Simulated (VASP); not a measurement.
# Al6O (I-4) in VASP: single point with PBE

Aim: the single point of Al6O with PBE.

Everything below comes from runs of VASP 6.6.1. Logs are shortened: lines on timing, memory, paths and dates and some standing lists are left out, and cuts for length are marked.

## Step 1: The cell of the first run

The typed cell holds 7 atoms: a = 6.160 Å, b = 6.160 Å, c = 6.160 Å, α = 125.91°, β = 125.91°, γ = 80.03°.

The cell was generated, and may not be a known phase.

## Step 2: Single point, PBE

Contents of INCAR:

```
PREC = Accurate
ENCUT = 600
EDIFF = 1E-6
ISMEAR = 0
SIGMA = 0.2
LREAL = F
LASPH = T
NELM = 120
ALGO = Normal
ISIF = 2
LWAVE = F
LCHARG = T
GGA = PE
LELF = T
LVHAR = T
NBANDS = 21
GGA_COMPAT = F
```

Contents of KPOINTS:

```
regular mesh
0
Gamma
  4 4 4
```

Contents of POSCAR:

```
Al6O
1.0
   -2.8010113119      2.8010113119      4.7179063016
    2.8010113119     -2.8010113119      4.7179063016
    2.8010113119      2.8010113119     -4.7179063016
Al O
6 1
Direct
    0.5705709796      0.0705709796      0.5000000000
    0.9294290204      0.4294290204      0.5000000000
    0.8854948570      0.6508380671      0.2355178457
    0.4153202215      0.6499770114      0.7644821543
    0.3491619329      0.5846797785      1.2346567899
    0.3500229886      0.1145051430     -0.2346567899
    0.7500000000      0.2500000000      0.5000000000
```

Potentials or basis: VASP PAW PBE potentials, release 64 (Al, O).

The run is started by

```console
> cat potpaw_PBE.64/Al/POTCAR potpaw_PBE.64/O/POTCAR > POTCAR
> mpirun -np 1 vasp_std > vasp.out
```

OUTCAR:

```text
PREC = Accurate
   ENCUT = 600
   EDIFF = 1E-6
   ISMEAR = 0
   LREAL = F
   LASPH = T
   NELM = 120
   ISIF = 2
   GGA = PE

 ion  position               nearest neighbor table
   1  0.571  0.071  0.500-   7 1.69   6 2.56   5 2.56   3 3.18   4 3.18   3 3.19   4 3.19
   2  0.929  0.429  0.500-   7 1.69   3 2.56   4 2.56   5 3.18   6 3.18   6 3.19   5 3.19
   3  0.885  0.651  0.236-   2 2.56   4 2.63   6 2.82   5 2.82   4 2.97   1 3.18   1 3.19
   4  0.415  0.650  0.764-   2 2.56   3 2.63   5 2.82   6 2.82   3 2.97   1 3.18   1 3.19
   5  0.349  0.585  0.235-   1 2.56   6 2.63   4 2.82   3 2.82   6 2.97   2 3.18   2 3.19
   6  0.350  0.115  0.765-   1 2.56   5 2.63   4 2.82   3 2.82   5 2.97   2 3.18   2 3.19
   7  0.750  0.250  0.500-   1 1.69   2 1.69

  LATTYP: Found a body centered tetragonal cell.
 ALAT       =     5.6020226238
 C/A-ratio  =     1.6843581750

  Lattice vectors:

 A1 = (  -2.8010113119,   2.8010113119,   4.7179063016)
 A2 = (   2.8010113119,  -2.8010113119,   4.7179063016)
 A3 = (   2.8010113119,   2.8010113119,  -4.7179063016)

Analysis of symmetry for initial positions (statically):
=====================================================================
 Subroutine PRICEL returns:
 Original cell was already a primitive cell.

 Routine SETGRP: Setting up the symmetry group for a
 body centered tetragonal supercell.

 Subroutine GETGRP returns: Found  4 space group operations
 (whereof  4 operations were pure point group operations)
 out of a pool of 16 trial point group operations.

The static configuration has the point symmetry S_4 .

Analysis of symmetry for dynamics (positions and initial velocities):
=====================================================================
 Subroutine PRICEL returns:
 Original cell was already a primitive cell.

 Routine SETGRP: Setting up the symmetry group for a
 body centered tetragonal supercell.

 Subroutine GETGRP returns: Found  4 space group operations
 (whereof  4 operations were pure point group operations)
 out of a pool of 16 trial point group operations.

The dynamic configuration has the point symmetry S_4 .

 Subroutine INISYM returns: Found  4 space group operations
 (whereof  4 operations are pure point group operations),
 and found     1 'primitive' translations

----------------------------------------------------------------------------------------

                                     Primitive cell

  volume of cell :     148.0604

  direct lattice vectors                    reciprocal lattice vectors
    -2.801011312  2.801011312  4.717906302     0.000000000  0.178506955  0.105979214
     2.801011312 -2.801011312  4.717906302     0.178506955  0.000000000  0.105979214
     2.801011312  2.801011312 -4.717906302     0.178506955  0.178506955  0.000000000

  length of vectors
     6.160354585  6.160354585  6.160354585     0.207596548  0.207596548  0.252446957

  position of ions in fractional coordinates (direct lattice)
     0.570570980  0.070570980  0.500000000
     0.929429020  0.429429020  0.500000000
     0.885494857  0.650838067  0.235517846
     0.415320221  0.649977011  0.764482154
     0.349161933  0.584679779  0.234656790
     0.350022989  0.114505143  0.765343210
     0.750000000  0.250000000  0.500000000

  ion indices of the primitive-cell ions
   primitive index   ion index
                 1           1
                 2           2
                 3           3
                 4           4
                 5           5
                 6           6
                 7           7

----------------------------------------------------------------------------------------

 KPOINTS: regular mesh

Automatic generation of k-mesh.
 Grid dimensions read from file:
 generate k-points for:    4    4    4

 Generating k-lattice:

  Cartesian coordinates                     Fractional coordinates (reciprocal lattice)
     0.000000000  0.044626739  0.026494803     0.250000000  0.000000000  0.000000000
     0.044626739  0.000000000  0.026494803     0.000000000  0.250000000  0.000000000
     0.044626739  0.044626739  0.000000000     0.000000000  0.000000000  0.250000000

  Length of vectors
     0.051899137  0.051899137  0.063111739

  Shift w.r.t. Gamma in fractional coordinates (k-lattice)
     0.000000000  0.000000000  0.000000000

 Subroutine IBZKPT returns following result:
 ===========================================

 Found     14 irreducible k-points:

 Following reciprocal coordinates:
            Coordinates               Weight
  0.000000  0.000000  0.000000      1.000000
  0.250000  0.000000  0.000000      8.000000
  0.500000  0.000000  0.000000      4.000000
  0.250000  0.250000  0.000000      8.000000
  0.500000  0.250000  0.000000      8.000000
 -0.250000  0.500000  0.000000      8.000000
 -0.250000  0.250000  0.000000      4.000000
  0.500000  0.500000  0.000000      2.000000
  0.250000  0.250000  0.250000      2.000000
 -0.250000  0.250000  0.250000      4.000000
  0.500000  0.500000  0.250000      4.000000
 -0.250000  0.500000  0.250000      8.000000
 -0.250000 -0.250000  0.250000      2.000000
  0.500000  0.500000  0.500000      1.000000
   k-points           NKPTS =     14   k-points in BZ     NKDIM =     14   number of bands    NBANDS=     21
   number of dos      NEDOS =    301   number of ions     NIONS =      7
   total plane-waves  NPLWV = 125000
   dimension x,y,z NGX =    50 NGY =   50 NGZ =   50
   dimension x,y,z NGXF=   100 NGYF=  100 NGZF=  100
   ions per type =               6   1
   NGX,Y,Z   is equivalent  to a cutoff of  13.49, 13.49, 13.49 a.u.
   NGXF,Y,Z  is equivalent  to a cutoff of  26.99, 26.99, 26.99 a.u.
 SYSTEM =  unknown system
   PREC   = accura    normal or accurate (medium, high low for compatibility)
   ISTART =      0    job   : 0-new  1-cont  2-samecut
   ICHARG =      2    charge: 1-file 2-atom 10-const
   ISPIN  =      1    spin polarized calculation?
   LNONCOLLINEAR =      F non collinear calculations
   LSORBIT =      F    spin-orbit coupling
   LASPH  =      T    aspherical Exc in radial PAW
   ENCUT  =  600.0 eV  44.10 Ry    6.64 a.u.  12.30 12.30 12.30*2*pi/ulx,y,z
   NELM   =    120;   NELMIN=  2; NELMDL= -5     # of ELM steps
   EDIFF  = 0.1E-05   stopping-criterion for ELM
   LREAL  =      F    real-space projection
   EDIFFG = 0.1E-04   stopping-criterion for IOM
   NSW    =      0    number of steps for IOM
   IBRION =     -1    ionic relax: 0-MD 1-quasi-New 2-CG
   NFREE  =      0    steps in history (QN), initial steepest desc. (CG)
   ISIF   =      2    stress and relaxation
   ISYM   =      2    0-nonsym 1-usesym 2-fastsym
   POTIM  = 0.5000    time-step for ionic-motion
   TEBEG  =    0.0;   TEEND  =   0.0 temperature during run
   PSTRESS=    0.0 pullay stress
   NELECT =      24.0000    total number of electrons
   NUPDOWN=      -1.0000    fix difference up-down
   EMIN   =  10.00;   EMAX   =-10.00  energy-range for DOS
   EFERMI =   0.00;   METHOD = LEGACY
   ISMEAR =     0;   SIGMA  =   0.20  broadening in eV -4-tet -1-fermi 0-gaus
   EFERMI_NEDOS =   21; number of points for ismear=-14 and -15
   IALGO  =     38    algorithm
   IMIX   =      4    mixing-type and parameters
     AMIX     =   0.40;   BMIX     =  1.00
     AMIX_MAG =   1.60;   BMIX_MAG =  1.00
  volume/ion in A,a.u.               =      21.15       142.74
  Fermi-wavevector in a.u.,A,eV,Ry     =   0.892618  1.686803 10.840668  0.796767
  Thomas-Fermi vector in A             =   2.014590
   LORBIT       =      0    0 simple, 1 ext, 2 COOP (PROOUT), +10 PAW based schemes
   GGA     = PE    functional components
   LHFCALC =     F    Hartree Fock is set to
   AEXX    =    0.0000 exact exchange contribution
   IVDW    =     0    specifies the selected vdW correction
   LEPSILON=     F    determine dielectric tensor
   LRPA    =     F    only Hartree local field effects (RPA)
 non-spin polarized calculation
 Gauss-broadening in eV      SIGMA  =   0.20
  energy-cutoff  :      600.00
  volume of cell :      148.06
 maximum number of plane-waves:      4962
 NGX is ok and might be reduce to    50

 number of electron      24.0000000 magnetization

 Free energy of the ion-electron system (eV)
  ---------------------------------------------------
  ext. energy  EPLUGINS =         0.00000000
  ---------------------------------------------------
  free energy    TOTEN  =       -28.09934848 eV

  energy without entropy =      -28.04107197  energy(sigma->0) =      -28.07021022

 E-fermi :   4.3314     XC(G=0):  -8.7858

 val. band max:        4.3143080593   @ k =   0.2500   0.2500   0.0000
 cond. band min:       4.3639974172   @ k =  -0.2500   0.5000   0.2500
 fundamental gap:      0.0496893578
 Fermi energy:         4.3313692029

 k-point     1 :       0.0000    0.0000    0.0000
  band No.  band energies     occupation
      1     -14.9967      2.00000
      2      -4.1738      2.00000
      3      -3.0799      2.00000
      4      -0.4213      2.00000
      5      -0.4213      2.00000
      6       0.2993      2.00000
[... 13 lines left out ...]
     20      10.2723      0.00000
     21      10.4957      0.00000

 k-point     2 :       0.2500    0.0000    0.0000
  band No.  band energies     occupation
      1     -14.9946      2.00000
      2      -4.0187      2.00000
      3      -2.9957      2.00000
      4      -1.1060      2.00000
      5      -0.4389      2.00000
      6      -0.1754      2.00000
[... 13 lines left out ...]
     20       9.1365      0.00000
     21      10.1156      0.00000
[... 247 lines left out ...]
      5      -0.6384      2.00000
      6      -0.6384      2.00000
[... 13 lines left out ...]
     20       8.7630      0.00000
     21       9.0955      0.00000

 k-point    14 :       0.5000    0.5000    0.5000
  band No.  band energies     occupation
      1     -14.9925      2.00000
      2      -3.9738      2.00000
      3      -2.7600      2.00000
      4      -1.5592      2.00000
      5      -0.8173      2.00000
      6      -0.8173      2.00000
[... 13 lines left out ...]
     20       7.3905      0.00000
     21       8.3123      0.00000

------------------------ aborting loop because EDIFF is reached ----------------------------------------

  FORCE on cell =-STRESS in cart. coord.  units (eV):
  Direction    XX          YY          ZZ          XY          YZ          ZX
  --------------------------------------------------------------------------------------
  -------------------------------------------------------------------------------------
  Total        0.2859984      0.2859984      0.3273142      0.0000000      0.0000000      0.0000000
  in kB        3.0948183      3.0948183      3.5419013      0.0000000      0.0000000      0.0000000
  external PRESSURE =       3.2438460 kB  Pullay stress =       0.0000000 kB

 VOLUME and BASIS-vectors are now :
 -----------------------------------------------------------------------------
  energy-cutoff  :      600.00
  volume of cell :      148.06
      direct lattice vectors                 reciprocal lattice vectors
    -2.801011312  2.801011312  4.717906302     0.000000000  0.178506955  0.105979214
     2.801011312 -2.801011312  4.717906302     0.178506955  0.000000000  0.105979214
     2.801011312  2.801011312 -4.717906302     0.178506955  0.178506955  0.000000000

 POSITION                                       TOTAL-FORCE (eV/Angst)
 -----------------------------------------------------------------------------------
      0.00000      2.80101      0.66589         0.000000     -0.000000     -0.041925
      0.00000      2.80101      4.05201        -0.000000     -0.000000      0.041925
      0.00241      1.31696      6.13712        -0.001255      0.000131     -0.004694
      2.79860      1.48405      1.41922         0.001255     -0.000131     -0.004694
      1.31696     -0.00241      3.29869         0.000131      0.001255      0.004694
      1.48405      2.80342     -1.41922        -0.000131     -0.001255      0.004694
      0.00000      2.80101      2.35895         0.000000     -0.000000      0.000000
 -----------------------------------------------------------------------------------
    total drift:                               -0.000000     -0.000000     -0.000000

  FREE ENERGIE OF THE ION-ELECTRON SYSTEM (eV)
  ---------------------------------------------------
  free  energy   TOTEN  =       -28.0993484799 eV

  energy  without entropy=      -28.0410719651  energy(sigma->0) =      -28.07021022
```

It used 96 s of CPU time on 1 thread of Intel Xeon 8481C, with other jobs on the host.

What came out:

- Free energy: -28.0993 eV
- Pressure: 0.3 GPa
- Largest force: 0.042 eV/Å
- Band gap on the k mesh: zero (bands 12 and 13 overlap by 2.23 eV)

Forces in eV/Å, atoms in the order of the input:
```
Al   0.000  0.000 -0.042
Al   0.000  0.000  0.042
Al  -0.001  0.000 -0.005
Al   0.001  0.000 -0.005
Al   0.000  0.001  0.005
Al   0.000 -0.001  0.005
O    0.000  0.000  0.000
```

Levels at points of the mesh, in eV from the Fermi level:
| k point | band 10 | band 11 | band 12 | band 13 | band 14 | band 15 |
| --- | --- | --- | --- | --- | --- | --- |
| (0.00, 0.00, 0.00) | -2.48 | -2.03 | -1.10 | -1.10 | 0.93 | 1.09 |
| (0.50, 0.00, 0.00) | -2.04 | -0.62 | 0.38 | 0.88 | 1.00 | 1.19 |
| (0.50, 0.50, 0.00) | -1.98 | 0.54 | 0.69 | 0.78 | 1.16 | 2.25 |
| (0.50, 0.50, 0.50) | -2.39 | 0.08 | 1.13 | 1.13 | 1.96 | 2.21 |

The gap in the log of VASP goes by the Fermi energy; the results here count the filled bands.